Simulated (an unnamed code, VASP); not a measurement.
**Two plane-wave programs on ZnGeP2**

```
CELL_PARAMETERS angstrom
-2.72333 2.72333 5.36562
2.72333 -2.72333 5.36562
2.72333 2.72333 -5.36562
ATOMIC_POSITIONS crystal
Zn 0.00000 0.00000 0.00000
Zn 0.75000 0.25000 0.50000
Ge 0.50000 0.50000 0.00000
Ge 0.25000 0.75000 0.50000
P 0.37500 0.37921 0.50421
P 0.62079 0.12500 0.99579
P 0.87500 0.87079 0.49579
P 0.12921 0.62500 0.00421
```

Alike in both runs: task single point; functional r2SCAN; k mesh 6 × 6 × 6; no spin polarisation.

|  | VASP | unnamed code |
| --- | --- | --- |
| version | VASP 6.6.1 | unnamed code |
| potentials or method | VASP PAW PBE potentials, release 64 (Zn, Ge_d, P) | plane waves, PAW |
| plane-wave cutoff (eV) | 550 | 500 |
| occupations | gaussian, width 0.01 eV | fixed |
| valence electrons in the cell | 72 | 72 |

The unnamed code gave:

* gap on the k mesh at the Fermi level (eV): 1.49
* pressure (GPa): 0.0
* rms of the force components (eV/Å): 0.000

**Question.** What did VASP give for the same quantities?

**Answer.** gap on the k mesh at the Fermi level (eV): 1.50; pressure (GPa): -0.1; rms of the force components (eV/Å): 0.005.

VASP's potentials were made for PBE, not for r2SCAN. Atom by atom the forces differ by 0.005 eV/Å (rms over components).

Run times:

- unnamed code: 30 s of wall time on 2 threads of an Arm Neoverse V1, started by `dft run input.yaml --threads 2 --pin off --max-ram 3686MiB --backend cpu --events-out ev --progress --plain --runs-dir out`.

Each time is that of a single run on a host shared with other jobs, which can slow it. A run may also have computed things that aren't shown. The unnamed code was a development build.
